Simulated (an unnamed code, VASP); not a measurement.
**One calculation of TiTe2, two programs**

```xyz
3
Lattice="0.0000 3.4401 3.4401 3.4401 0.0000 3.4401 3.4401 3.4401 0.0000" Properties=species:S:1:pos:R:3 pbc="T T T"
Ti    0.0000    0.0000    0.0000
Te    1.7201    1.7201    1.7201
Te    5.1602    5.1602    5.1602
```

Alike in both runs: task single point; functional PBE-based screened hybrid with 15 % exact exchange with a share of 0.15 of exact exchange and HFSCREEN = 0.1; k mesh 4 × 4 × 4; occupations fermi-dirac, width 0.02 eV; no spin polarisation.

```csv
,VASP,unnamed code
version,VASP 6.6.1,unnamed code
potentials or method,"VASP PAW PBE potentials, release 64 (Ti_sv, Te)",plane waves
plane-wave cutoff (eV),400,420
valence electrons in the cell,24,44
```

```csv
,VASP,unnamed code,unnamed code less VASP
pressure (GPa),-0.7,-0.4,+0.34
```

VASP's potentials were made for PBE, not for PBE-based screened hybrid with 15 % exact exchange. VASP's potentials hold 24 valence electrons a cell and the unnamed code's 44, so a difference there can come from the potentials and not from the codes. The unnamed code's warnings: filled band counts differ across k points, stress exchange threshold loose, stress scf threshold loose.

The k mesh is coarse, so the values compare programs but aren't converged. Neither program's run includes spin-orbit coupling.

Run times:

- unnamed code: 35 s of wall time on 4 threads (processor not recorded), started by `dft run input.yaml --threads 4 --pin off --max-ram 3686MiB --backend cpu --events-out ev --progress --plain --runs-dir out`.

Each time is that of a single run on a host shared with other jobs, which can slow it. A time includes anything else that the run computed. The unnamed code was a development build. These times show the scale of the cost.
